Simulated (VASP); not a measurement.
# Al3Si in VASP: further runs

Aim: see how the results for Al3Si move with the level of theory and the settings. Levels: PBE, PBE+D3(BJ). Tasks: single point.

All numbers are computed with VASP 6.6.1; they aren't measurements. Logs are shortened: lines on timing, memory, paths and dates and some standing lists are left out, and cuts for length are marked.

## 1. The cell of the first run

The cell holds a slab with vacuum, 4 atoms: a = 2.857 Å, b = 2.857 Å, c = 19.675 Å, α = 90.00°, β = 90.00°, γ = 90.00°.

## 2. Single point, PBE

INCAR reads:

```
SYSTEM = Al3Si
ALGO     = Normal         ! electronic algorithm
DIPOL    = 0.5 0.5 0.367
EDIFF    = 1E-6           ! SCF threshold, eV
ENCUT    = 400            ! plane-wave cutoff, eV
GGA      = PE             ! functional
GGA_COMPAT= .FALSE.      
IDIPOL   = 3            
ISIF     = 2              ! what is computed and relaxed
ISMEAR   = 0              ! smearing method
LASPH    = .TRUE.         ! aspherical terms in the spheres
LCHARG   = .FALSE.        ! write CHGCAR
LDIPOL   = .TRUE.       
LREAL    = .FALSE.        ! projectors in reciprocal space
LWAVE    = .FALSE.        ! write WAVECAR
NBANDS   = 14             ! bands
NELM     = 120            ! most SCF steps
NELMDL   = -8           
PREC     = Accurate       ! precision mode
SIGMA    = 0.1            ! smearing width, eV
```

KPOINTS reads:

```
k-points
0
G
  9 9 1
  0 0 0
```

POSCAR reads:

```
Al3Si
1.0
    2.8567582919      0.0000000000      0.0000000000
    0.0000000000      2.8567582919      0.0000000000
    0.0000000000      0.0000000000     19.6746954090
Al Si
3 1
Direct
    0.5000000000      0.5000000000      0.2033068323
    0.0000000000      0.0000000000      0.3092728581
    0.5000000000      0.5000000000      0.4154928571
    0.5000000000      0.6666666667      0.5395008951
```

Potentials or basis: VASP PAW PBE potentials, release 64 (Al, Si).

Run with:

```
cat potpaw_PBE.64/Al/POTCAR potpaw_PBE.64/Si/POTCAR > POTCAR
mpirun -np 1 vasp_std > vasp.out
```

OUTCAR:

```text
SYSTEM = Al3Si
   EDIFF = 1E-6
   ENCUT = 400
   GGA = PE
   ISIF = 2
   ISMEAR = 0
   LASPH = .TRUE.
   LREAL = .FALSE.
   NELM = 120
   NELMDL = -8
   PREC = Accurate

 ion  position               nearest neighbor table
   1  0.500  0.500  0.203-   2 2.90   2 2.90   2 2.90   2 2.90
   2  0.000  0.000  0.309-   1 2.90   1 2.90   1 2.90   1 2.90   3 2.91   3 2.91   3 2.91   3 2.91

   3  0.500  0.500  0.415-   4 2.49   2 2.91   2 2.91   2 2.91   2 2.91
   4  0.500  0.667  0.540-   3 2.49

  LATTYP: Found a simple tetragonal cell.
 ALAT       =     2.8567582919
 C/A-ratio  =     6.8870703779

  Lattice vectors:

 A1 = (   2.8567582919,   0.0000000000,   0.0000000000)
 A2 = (   0.0000000000,   2.8567582919,   0.0000000000)
 A3 = (   0.0000000000,   0.0000000000,  19.6746954090)

Analysis of symmetry for initial positions (statically):
=====================================================================
 Subroutine PRICEL returns:
 Original cell was already a primitive cell.

 Routine SETGRP: Setting up the symmetry group for a
 simple tetragonal supercell.

 Subroutine GETGRP returns: Found  2 space group operations
 (whereof  2 operations were pure point group operations)
 out of a pool of 16 trial point group operations.

The static configuration has the point symmetry C_1h.

Analysis of symmetry for dynamics (positions and initial velocities):
=====================================================================
 Subroutine PRICEL returns:
 Original cell was already a primitive cell.

 Routine SETGRP: Setting up the symmetry group for a
 simple tetragonal supercell.

 Subroutine GETGRP returns: Found  2 space group operations
 (whereof  2 operations were pure point group operations)
 out of a pool of 16 trial point group operations.

The dynamic configuration has the point symmetry C_1h.

 Subroutine INISYM returns: Found  2 space group operations
 (whereof  2 operations are pure point group operations),
 and found     1 'primitive' translations

----------------------------------------------------------------------------------------

                                     Primitive cell

  volume of cell :     160.5665

  direct lattice vectors                    reciprocal lattice vectors
     2.856758292  0.000000000  0.000000000     0.350047116  0.000000000  0.000000000
     0.000000000  2.856758292  0.000000000     0.000000000  0.350047116  0.000000000
     0.000000000  0.000000000 19.674695409     0.000000000  0.000000000  0.050826708

  length of vectors
     2.856758292  2.856758292 19.674695409     0.350047116  0.350047116  0.050826708

  position of ions in fractional coordinates (direct lattice)
     0.500000000  0.500000000  0.203306832
     0.000000000  0.000000000  0.309272858
     0.500000000  0.500000000  0.415492857
     0.500000000  0.666666667  0.539500895

  ion indices of the primitive-cell ions
   primitive index   ion index
                 1           1
                 2           2
                 3           3
                 4           4

----------------------------------------------------------------------------------------

 KPOINTS: k-points

Automatic generation of k-mesh.
 Grid dimensions read from file:
 generate k-points for:    9    9    1

 Generating k-lattice:

  Cartesian coordinates                     Fractional coordinates (reciprocal lattice)
     0.038894124  0.000000000  0.000000000     0.111111111  0.000000000  0.000000000
     0.000000000  0.038894124  0.000000000     0.000000000  0.111111111  0.000000000
     0.000000000  0.000000000  0.050826708     0.000000000  0.000000000  1.000000000

  Length of vectors
     0.038894124  0.038894124  0.050826708

  Shift w.r.t. Gamma in fractional coordinates (k-lattice)
     0.000000000  0.000000000  0.000000000

 Subroutine IBZKPT returns following result:
 ===========================================

 Found     25 irreducible k-points:

 Following reciprocal coordinates:
            Coordinates               Weight
  0.000000  0.000000  0.000000      1.000000
  0.111111  0.000000  0.000000      2.000000
  0.000000  0.111111  0.000000      2.000000
  0.222222  0.000000  0.000000      2.000000
  0.000000  0.222222  0.000000      2.000000
  0.333333  0.000000  0.000000      2.000000
[... 16 lines left out ...]
  0.444444  0.333333  0.000000      4.000000
 -0.333333  0.444444  0.000000      4.000000
   k-points           NKPTS =     25   k-points in BZ     NKDIM =     25   number of bands    NBANDS=     14
   number of dos      NEDOS =    301   number of ions     NIONS =      4
   total plane-waves  NPLWV =  51200
   dimension x,y,z NGX =    20 NGY =   20 NGZ =  128
   dimension x,y,z NGXF=    40 NGYF=   40 NGZF=  256
   ions per type =               3   1
   NGX,Y,Z   is equivalent  to a cutoff of  11.64, 11.64, 10.82 a.u.
   NGXF,Y,Z  is equivalent  to a cutoff of  23.28, 23.28, 21.63 a.u.
 SYSTEM =  Al3Si
   PREC   = accura    normal or accurate (medium, high low for compatibility)
   ISTART =      0    job   : 0-new  1-cont  2-samecut
   ICHARG =      2    charge: 1-file 2-atom 10-const
   ISPIN  =      1    spin polarized calculation?
   LNONCOLLINEAR =      F non collinear calculations
   LSORBIT =      F    spin-orbit coupling
   LASPH  =      T    aspherical Exc in radial PAW
   ENCUT  =  400.0 eV  29.40 Ry    5.42 a.u.   4.66  4.66 32.08*2*pi/ulx,y,z
   NELM   =    120;   NELMIN=  2; NELMDL= -8     # of ELM steps
   EDIFF  = 0.1E-05   stopping-criterion for ELM
   LREAL  =      F    real-space projection
   EDIFFG = 0.1E-04   stopping-criterion for IOM
   NSW    =      0    number of steps for IOM
   IBRION =     -1    ionic relax: 0-MD 1-quasi-New 2-CG
   NFREE  =      0    steps in history (QN), initial steepest desc. (CG)
   ISIF   =      2    stress and relaxation
   ISYM   =      2    0-nonsym 1-usesym 2-fastsym
   POTIM  = 0.5000    time-step for ionic-motion
   TEBEG  =    0.0;   TEEND  =   0.0 temperature during run
   PSTRESS=    0.0 pullay stress
   NELECT =      13.0000    total number of electrons
   NUPDOWN=      -1.0000    fix difference up-down
   EMIN   =  10.00;   EMAX   =-10.00  energy-range for DOS
   EFERMI =   0.00;   METHOD = LEGACY
   ISMEAR =     0;   SIGMA  =   0.10  broadening in eV -4-tet -1-fermi 0-gaus
   EFERMI_NEDOS =   21; number of points for ismear=-14 and -15
   IALGO  =     38    algorithm
   IMIX   =      4    mixing-type and parameters
     AMIX     =   0.40;   BMIX     =  1.00
     AMIX_MAG =   1.60;   BMIX_MAG =  1.00
  volume/ion in A,a.u.               =      40.14       270.89
  Fermi-wavevector in a.u.,A,eV,Ry     =   0.708224  1.338350  6.824437  0.501582
  Thomas-Fermi vector in A             =   1.794483
   LORBIT       =      0    0 simple, 1 ext, 2 COOP (PROOUT), +10 PAW based schemes
   GGA     = PE    functional components
   LHFCALC =     F    Hartree Fock is set to
   AEXX    =    0.0000 exact exchange contribution
   IVDW    =     0    specifies the selected vdW correction
   LEPSILON=     F    determine dielectric tensor
   LRPA    =     F    only Hartree local field effects (RPA)
 non-spin polarized calculation
 Gauss-broadening in eV      SIGMA  =   0.10
  energy-cutoff  :      400.00
  volume of cell :      160.57
 maximum number of plane-waves:      2959
 NGX is ok and might be reduce to    20
   NGX =  9   NGY =  9   NGZ = 65

 dipolmoment           0.000000      0.000000     -0.009880 electrons x Angstroem

 number of electron      13.0000001 magnetization

 dipolmoment           0.000000      0.000000      0.023072 electrons x Angstroem

 Free energy of the ion-electron system (eV)
  ---------------------------------------------------
  ext. energy  EPLUGINS =         0.00000000
  ---------------------------------------------------
  free energy    TOTEN  =       -15.03795670 eV

  energy without entropy =      -15.02446009  energy(sigma->0) =      -15.03120840

 E-fermi :   0.8730     XC(G=0):  -5.3344

 val. band max:        0.8720533033   @ k =   0.0000   0.4444   0.0000
 cond. band min:       0.9194158724   @ k =   0.4444   0.0000   0.0000
 fundamental gap:      0.0473625691
 Fermi energy:         0.8729915074

 k-point     1 :       0.0000    0.0000    0.0000
  band No.  band energies     occupation
      1      -9.7474      2.00000
      2      -8.9245      2.00000
      3      -7.0825      2.00000
      4      -4.2030      2.00000
      5      -1.8893      2.00000
      6       1.2214      0.00000
      7       3.8570      0.00000
      8       5.1648      0.00000
      9       5.4483      0.00000
     10       6.6281      0.00000
     11       6.6919      0.00000
     12       6.9551      0.00000
     13       7.2184      0.00000
     14       7.3347      0.00000

 k-point     2 :       0.1111    0.0000    0.0000
  band No.  band energies     occupation
      1      -9.5291      2.00000
      2      -8.7126      2.00000
      3      -6.8650      2.00000
      4      -3.9893      2.00000
      5      -1.6921      2.00000
      6       1.4131      0.00000
      7       3.8379      0.00000
      8       4.1122      0.00000
      9       4.6062      0.00000
     10       5.4169      0.00000
     11       5.6553      0.00000
     12       6.2243      0.00000
     13       6.9902      0.00000
     14       7.3736      0.00000
[... 343 lines left out ...]
      1      -4.6642      2.00000
      2      -3.8489      2.00000
      3      -2.2544      2.00000
      4      -1.8420      2.00000
      5      -1.1451      2.00000
      6       0.1196      2.00000
      7       0.7360      1.94737
      8       1.3236      0.00000
      9       2.0801      0.00000
     10       2.6554      0.00000
     11       3.2721      0.00000
     12       3.7123      0.00000
     13       4.1206      0.00000
     14       5.1295      0.00000

 k-point    24 :      -0.3333    0.4444    0.0000
  band No.  band energies     occupation
      1      -4.6311      2.00000
      2      -3.8419      2.00000
      3      -2.2737      2.00000
      4      -1.8542      2.00000
      5      -1.2249      2.00000
      6       0.0875      2.00000
      7       0.8064      1.65361
      8       1.3832      0.00000
      9       2.0885      0.00000
     10       2.6482      0.00000
     11       3.2954      0.00000
     12       3.7122      0.00000
     13       4.1468      0.00000
     14       5.0225      0.00000

 [... further k-points ...]

------------------------ aborting loop because EDIFF is reached ----------------------------------------

 vacuum level on the upper side and lower side of the slab       (xc-potential included)         0.059        -0.364

  FORCE on cell =-STRESS in cart. coord.  units (eV):
  Direction    XX          YY          ZZ          XY          YZ          ZX
  --------------------------------------------------------------------------------------
  -------------------------------------------------------------------------------------
  Total       -3.3447539     -3.3076739     -0.5408273      0.0000000      0.0798634      0.0000000
  in kB      -33.3748817    -33.0048879     -5.3965247      0.0000000      0.7968990      0.0000000
  external PRESSURE =     -23.9254314 kB  Pullay stress =       0.0000000 kB

 VOLUME and BASIS-vectors are now :
 -----------------------------------------------------------------------------
  energy-cutoff  :      400.00
  volume of cell :      160.57
      direct lattice vectors                 reciprocal lattice vectors
     2.856758292  0.000000000  0.000000000     0.350047116  0.000000000  0.000000000
     0.000000000  2.856758292  0.000000000     0.000000000  0.350047116  0.000000000
     0.000000000  0.000000000 19.674695409     0.000000000  0.000000000  0.050826708

 POSITION                                       TOTAL-FORCE (eV/Angst)
 -----------------------------------------------------------------------------------
      1.42838      1.42838      4.00000         0.000000      0.004083      0.015765
      0.00000      0.00000      6.08485         0.000000      0.058959      0.195917
      1.42838      1.42838      8.17470         0.000000     -0.153539     -0.189285
      1.42838      1.90451     10.61452         0.000000      0.090497     -0.022397
 -----------------------------------------------------------------------------------
    total drift:                                0.000000     -0.000017     -0.000029

  FREE ENERGIE OF THE ION-ELECTRON SYSTEM (eV)
  ---------------------------------------------------
  free  energy   TOTEN  =       -15.0379567048 eV

  energy  without entropy=      -15.0244600947  energy(sigma->0) =      -15.03120840

 vacuum level on the upper side and lower side of the slab         5.349         4.916
```

It took 68 s on 1 thread of Intel Xeon 8481C, shared host; peak memory 0.22 GiB.

What came out:

```yaml
Free_energy: -15.0380 eV
Largest_force: 0.244 eV/Å
Band_gap_on_the_k_mesh: zero (an odd number of electrons rules out a gap without spin polarisation)
```

Forces in eV/Å, atoms in the order of the input:
```
Al   0.000  0.004  0.016
Al   0.000  0.059  0.196
Al   0.000 -0.154 -0.189
Si   0.000  0.090 -0.022
```

Levels at points of the mesh, in eV from the Fermi level:
```
           k point  band 5  band 6  band 7  band 8  band 9  band 10
(0.00, 0.00, 0.00)   -2.76    0.35    2.98    4.29    4.58     5.76
```

## 3. Single point, PBE+D3(BJ)

INCAR reads:

```
SYSTEM = Al3Si
PREC     = Accurate       ! precision mode
ENCUT    = 400            ! plane-wave cutoff, eV
EDIFF    = 1E-6           ! SCF threshold, eV
ISMEAR   = 0              ! smearing method
SIGMA    = 0.1            ! smearing width, eV
LREAL    = .FALSE.        ! projectors in reciprocal space
LASPH    = .TRUE.         ! aspherical terms in the spheres
NELM     = 120            ! most SCF steps
ALGO     = Normal         ! electronic algorithm
ISIF     = 2              ! what is computed and relaxed
LWAVE    = .FALSE.        ! write WAVECAR
LCHARG   = .FALSE.        ! write CHGCAR
LDIPOL   = .TRUE.       
IDIPOL   = 3            
DIPOL    = 0.5 0.5 0.367
GGA      = PE             ! functional
IVDW     = 12             ! dispersion correction
NBANDS   = 14             ! bands
GGA_COMPAT= .FALSE.      
NELMDL   = -8
```

KPOINTS reads:

```
Automatic mesh
0
G
  9 9 1
  0 0 0
```

POSCAR is that of step 2.

Potentials or basis: VASP PAW PBE potentials, release 64 (Al, Si).

Run with:

```
cat potpaw_PBE.64/Al/POTCAR potpaw_PBE.64/Si/POTCAR > POTCAR
mpirun -np 1 vasp_std > vasp.out
```

It took 52 s on 1 thread of Intel Xeon (Emerald Rapids), shared host; peak memory 0.23 GiB.

Results (log left out):

| Property | Result |
| --- | --- |
| Free energy | -16.0794 eV |
| Largest force | 0.268 eV/Å |
| Band gap on the k mesh | zero (an odd number of electrons rules out a gap without spin polarisation) |
| Dispersion energy per atom | -0.260 eV |

Forces on the atoms (eV/Å):
```
Al   0.000  0.004  0.098
Al   0.000  0.059  0.242
Al   0.000 -0.150 -0.222
Si   0.000  0.087 -0.118
```

Levels at points of the mesh, in eV from the Fermi level:
| k point | band 5 | band 6 | band 7 | band 8 | band 9 | band 10 |
| --- | --- | --- | --- | --- | --- | --- |
| (0.00, 0.00, 0.00) | -2.76 | 0.35 | 2.98 | 4.29 | 4.58 | 5.76 |

Caveat: three body term missing.

## 4. Single point, PBE

INCAR reads:

```
SYSTEM = Al3Si
  PREC = Accurate
  ENCUT = 400
  EDIFF = 1E-6
  ISMEAR = 0
  SIGMA = 0.1
  LREAL = .False.
  LASPH = .True.
  NELM = 120
  ALGO = Normal
  ISIF = 2
  LWAVE = .False.
  LCHARG = .False.
  LDIPOL = .True.
  IDIPOL = 3
  DIPOL = 0.5 0.5 0.362
  GGA = PE
  NBANDS = 14
  GGA_COMPAT = .False.
  NELMDL = -8
```

KPOINTS reads:

```
Automatic mesh
0
Gamma
  9 9 1
  0 0 0
```

Edit POSCAR of step 3 so:

```diff
@@ -11,2 +11,2 @@
     0.5000000000      0.5000000000      0.4154928571
-    0.5000000000      0.6666666667      0.5395008951
+    0.6666666667      1.0000000000      0.5209832212
```

Run with:

```
cat potpaw_PBE.64/Al/POTCAR potpaw_PBE.64/Si/POTCAR > POTCAR
mpirun -np 1 vasp_std > vasp.out
```

Run time: 49 s. Hardware: 1 thread of Intel Xeon (Emerald Rapids), shared host; peak memory 0.22 GiB.

The run converged. Its results:

| Quantity | Value |
| --- | --- |
| Free energy | -15.2268 eV |
| Largest force | 0.240 eV/Å |
| Band gap on the k mesh | zero (an odd number of electrons rules out a gap without spin polarisation) |

Forces in eV/Å, atoms in the order of the input:
```
Al  -0.012  0.000  0.058
Al   0.057  0.000  0.143
Al  -0.143  0.000 -0.192
Si   0.098  0.000 -0.009
```

Levels at points of the mesh, in eV from the Fermi level:
| k point | band 4 | band 5 | band 6 | band 7 | band 8 | band 9 | band 10 | band 11 |
| --- | --- | --- | --- | --- | --- | --- | --- | --- |
| (0.00, 0.00, 0.00) | -4.92 | -2.55 | 0.92 | 3.31 | 4.45 | 4.78 | 5.07 | 5.34 |

## 5. Single point, PBE+D3(BJ)

INCAR reads:

```
SYSTEM = Al3Si
PREC     = Accurate       ! precision mode
ENCUT    = 400            ! plane-wave cutoff, eV
EDIFF    = 1E-6           ! SCF threshold, eV
ISMEAR   = 0              ! smearing method
SIGMA    = 0.1            ! smearing width, eV
LREAL    = .FALSE.        ! projectors in reciprocal space
LASPH    = .TRUE.         ! aspherical terms in the spheres
NELM     = 120            ! most SCF steps
ALGO     = Normal         ! electronic algorithm
ISIF     = 2              ! what is computed and relaxed
LWAVE    = .FALSE.        ! write WAVECAR
LCHARG   = .FALSE.        ! write CHGCAR
LDIPOL   = .TRUE.       
IDIPOL   = 3            
DIPOL    = 0.5 0.5 0.367
GGA      = PE             ! functional
IVDW     = 12             ! dispersion correction
NBANDS   = 14             ! bands
GGA_COMPAT= .FALSE.      
NELMDL   = -8
```

KPOINTS reads:

```
Automatic mesh
0
G
  14 14 1
  0 0 0
```

Edit POSCAR of step 4 so:

```diff
@@ -11,2 +11,2 @@
     0.5000000000      0.5000000000      0.4154928571
-    0.6666666667      1.0000000000      0.5209832212
+    0.5000000000      0.6666666667      0.5395008951
```

Run with:

```
cat potpaw_PBE.64/Al/POTCAR potpaw_PBE.64/Si/POTCAR > POTCAR
mpirun -np 1 vasp_std > vasp.out
```

It took 6 min on 1 thread of AMD EPYC, shared host; peak memory 0.23 GiB.

The run converged. Its results:

```
Free energy                : -16.1078 eV
Largest force              : 0.371 eV/Å
Band gap on the k mesh     : zero (an odd number of electrons rules out a gap without spin polarisation)
Dispersion energy per atom : -0.260 eV
```

Forces in eV/Å, atoms in the order of the input:
```
Al   0.000 -0.001  0.183
Al   0.000  0.043  0.254
Al   0.000 -0.165 -0.333
Si   0.000  0.123 -0.104
```

Levels at points of the mesh, in eV from the Fermi level:
```
           k point  band 5  band 6  band 7  band 8  band 9  band 10
(0.00, 0.00, 0.00)   -2.70    0.41    3.02    4.31    4.60     5.83
(0.50, 0.00, 0.00)   -3.70   -3.08   -1.43   -0.01    0.73     2.80
(0.00, 0.50, 0.00)   -3.66   -3.12   -1.34   -0.13    0.84     2.62
(0.50, 0.50, 0.00)   -1.37   -0.81   -0.56    0.06    0.06     1.12
```

Caveat: three body term missing.

## 6. Overview

```csv
level,cell,k mesh,gap on the mesh (eV),largest force (eV/Å)
PBE,"as given, atomic positions A",9 × 9 × 1,none,0.24
PBE+D3(BJ),"as given, atomic positions A",9 × 9 × 1,none,0.27
PBE,"as given, atomic positions B",9 × 9 × 1,none,0.24
PBE+D3(BJ),"as given, atomic positions A",14 × 14 × 1,none,0.37
```

Alike in all rows: task single point; potentials or basis VASP PAW PBE potentials, release 64 (Al, Si); no spin polarisation; cutoff (eV) 400; smearing gaussian 0.1 eV.

Caveats: three body term missing (at least some runs).

Absolute energies hang on the potentials; compare differences alone.

The gap in the log of VASP goes by the Fermi energy; the results here count the filled bands.